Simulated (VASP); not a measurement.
SiGeH2, 8 atoms in the cell. The cell holds a slab with vacuum, 8 atoms: a = 3.948 Å, b = 3.948 Å, c = 25.060 Å, α = 90.00°, β = 90.00°, γ = 120.00°.  This cell differs from its parent crystal: layers slid over each other.

| Property | Result |
| --- | --- |
| Program | VASP 6.6.1 |
| Task | single point |
| Functional | PBE |
| Dispersion | D3(BJ) |
| Potentials or basis | VASP PAW PBE potentials, release 64 (Si, Ge_d, H) |
| Cutoff | 410 eV |
| k mesh | 9 × 9 × 1 |
| Occupations | gaussian, width 0.05 eV |
| Spin | no spin polarisation |
| Dipole correction | yes |
| Further INCAR settings | ALGO = Normal; EDIFF = 1e-06; NBANDS = 30; NELMDL = -8 |

Potentials or basis: VASP PAW PBE potentials, release 64 (Si, Ge_d, H).

Run with:

```sh
$ cat potpaw_PBE.64/Si/POTCAR potpaw_PBE.64/Ge_d/POTCAR potpaw_PBE.64/H/POTCAR > POTCAR
$ mpirun -np 1 vasp_std > vasp.out
```

Hardware: 1 thread of Oxide Virtual Turin-like Processor (shared host).

Q: Estimate the wall time of this run.

A: Run time: 12 min on 1 thread of Oxide Virtual Turin-like Processor, with other jobs on the host, peak memory 0.49 GiB. Counts: scf iterations 27, k points 41.
